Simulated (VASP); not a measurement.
Crystal: Sc.

```
Sc
1.0
     3.31000    0.00000    0.00000
    -1.65500    2.86654    0.00000
     0.00000    0.00000    5.27614
Sc
2
Cartesian
  0.0000 1.9110 3.9571
  1.6550 0.9555 1.3190
```

| Property | Result |
| --- | --- |
| Program | VASP 6.6.1 |
| Task | relaxation of cell and atoms |
| Functional | PBEsol |
| Potentials or basis | VASP PAW PBE potentials, release 64 (Sc_sv) |
| Cutoff | 600 eV |
| k mesh | 14 × 14 × 8 |
| Occupations | gaussian, width 0.05 eV |
| Spin | no spin polarisation |

At the start: pressure -2.9 GPa; volume 25.03 Å³/atom.

Problem. Where does the relaxation end?

Solution. Over 5 steps the energy falls by 15.7 meV/atom and the volume is 23.62 Å³/atom (-5.6 %); space group P6_3/mmc (No. 194, to 0.1 Å) before and after.

Step by step:
| step | energy change (eV) | largest force (eV/Å) | pressure (GPa) | volume (Å³) |
| --- | --- | --- | --- | --- |
| 1 | 0.0000 | 0.0000 | -2.91 | 50.06 |
| 2 | -0.0289 | 0.0000 | 0.59 | 46.84 |
| 3 | -0.0293 | 0.0000 | 0.18 | 47.17 |
| 4 | -0.0312 | 0.0000 | 0.09 | 47.22 |
| 5 | -0.0315 | 0.0000 | 0.05 | 47.24 |

Final structure:
```yaml
crystal:
  lattice:
    - [3.27606, 0.00000, 0.00000]
    - [-1.63803, 2.83715, 0.00000]
    - [0.00000, 0.00000, 5.08234]
  atoms:
    - { symbol: Sc, position: [0.33333, 0.66667, 0.75000] }
    - { symbol: Sc, position: [0.66667, 0.33333, 0.25000] }
```

Caveat: the PAW data sets were made with another functional, which shifts forces and pressure a little.

Cost: the PBEsol cell relaxation behind this (2 atoms in its input) needed 5.1 min of wall time on one MPI rank of Intel Xeon Platinum 8259CL (Skylake/Cascade Lake). The command was `mpirun -np 1 vasp_std > vasp.out`. The host was shared with other jobs.
